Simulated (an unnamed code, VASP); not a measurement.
In3Se: VASP beside the unnamed code

```
In Se
1.0
     4.91244    0.00000    0.00000
     0.00000    4.70090    0.00000
     0.00000    0.00000    4.70090
In Se
3 1
Direct
  0.00000 0.50000 0.50000
  0.50000 0.00000 0.50000
  0.50000 0.50000 0.00000
  0.00000 0.00000 0.00000
```

Change from the starting cell: strain +0.0450 x Voigt [1, 0, 0, 0, 0, 0], atoms carried along.

Alike in both runs: task single point; functional PBE; dispersion D3(BJ); k mesh 10 × 10 × 10; occupations gaussian, width 0.15 eV; no spin polarisation.

|  | VASP | unnamed code |
| --- | --- | --- |
| version | VASP 6.6.1 | unnamed code |
| potentials or method | VASP PAW PBE potentials, release 64 (In_d, Se) | scalar-relativistic, plane waves, PAW |
| plane-wave cutoff (eV) | 520 | 420 |
| valence electrons in the cell | 45 | 55 |

|  | VASP | unnamed code | unnamed code less VASP |
| --- | --- | --- | --- |
| gap on the k mesh at the Fermi level (eV) | none | none | - |
| pressure (GPa) | -1.6 | -1.5 | +0.02 |
| traceless stress, the component that is largest in VASP (GPa) | -0.17 | -0.17 | +0.002 |

A gap of «none» marks a metal or a gap that the smearing closes. VASP's potentials hold 45 valence electrons a cell and the unnamed code's 55, so a difference there can come from the potentials and not from the codes.

Cost of the runs:

- unnamed code: 25 s of wall time on 1 thread of an Arm Neoverse V1, started by `dft run input.yaml --threads 1 --pin off --max-ram 2560MiB --backend cpu --events-out ev --progress --plain --runs-dir out`.

Each time is that of a single run on a host shared with other jobs, which can slow it. A time includes anything else that the run computed. The unnamed code was a development build.
